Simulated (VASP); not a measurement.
TiSeS:

```
Ti Se S
1.0
     3.48827    0.00000    0.00000
    -1.74413    3.02093    0.00000
     0.00000    0.00000    6.18189
Ti Se S
1 1 1
Cartesian
  0.0000 2.0140 6.0952
  1.7441 1.0070 1.5035
  0.0000 0.0000 4.7651
```

```yaml
Program: VASP 6.6.1
Task: relaxation of cell and atoms
Functional: PBEsol
Potentials_or_basis: VASP PAW PBE potentials, release 64 (Ti_sv, Se, S)
Cutoff: 600 eV
k_mesh: 15 × 15 × 8
Occupations: gaussian, width 0.1 eV
Spin: no spin polarisation
```

At the start: pressure -2.6 GPa; volume 21.71 Å³/atom.

Task: How do energy, volume and symmetry change on relaxing?

Result: Over 24 steps the energy falls by 14.5 meV/atom and the volume is 19.71 Å³/atom (-9.2 %); space group P3m1 (No. 156, to 0.05 Å).

The path:
```tsv
step	energy change (eV)	largest force (eV/Å)	pressure (GPa)	volume (Å³)
1	0.0000	0.1552	-2.60	65.14
2	-0.0135	0.5153	2.08	61.87
3	-0.0207	0.3138	0.25	63.05
4	-0.0288	0.1798	-0.03	62.73
5	-0.0301	0.1276	-0.20	62.54
6	-0.0317	0.0640	-0.09	62.23
7	-0.0320	0.1443	0.04	61.85
8	-0.0321	0.1057	0.02	61.98
9	-0.0336	0.0967	-0.10	61.78
10	-0.0375	0.1038	-0.38	61.16
11	-0.0414	0.1526	-0.82	59.92
12	-0.0424	0.1157	-0.59	59.63
13	-0.0433	0.0366	0.08	58.85
14	-0.0434	0.0444	0.01	58.96
15	-0.0434	0.0479	-0.01	59.01
16	-0.0431	0.0767	-0.30	59.32
17	-0.0434	0.0500	-0.08	59.03
18	-0.0434	0.0402	-0.05	59.06
19	-0.0435	0.0137	-0.03	59.13
20	-0.0435	0.0077	-0.02	59.16
21	-0.0435	0.0067	-0.03	59.16
22	-0.0435	0.0016	-0.01	59.14
23	-0.0435	0.0051	0.02	59.13
24	-0.0435	0.0033	0.02	59.13
```

Final structure:
```
Ti Se S
1.0
     3.40668    0.00000    0.00000
    -1.70334    2.95027    0.00000
     0.00000    0.00000    5.88340
Ti Se S
1 1 1
Direct
  0.33333 0.66667 0.98487
  0.66667 0.33333 0.26068
  0.00000 0.00000 0.75445
```

Caveat: the PAW data sets were made with another functional, which shifts forces and pressure a little; this functional lacks dispersion, which binds the layers, so the pressure and a relaxed spacing across them are unreliable.

Run time: the PBEsol cell relaxation behind this (3 atoms in its input) took 66 min of wall time on one MPI rank of AMD EPYC 7R43 (Zen 3). The command was `mpirun -np 1 vasp_std > vasp.out`. The host was shared with other jobs, which can slow a run.
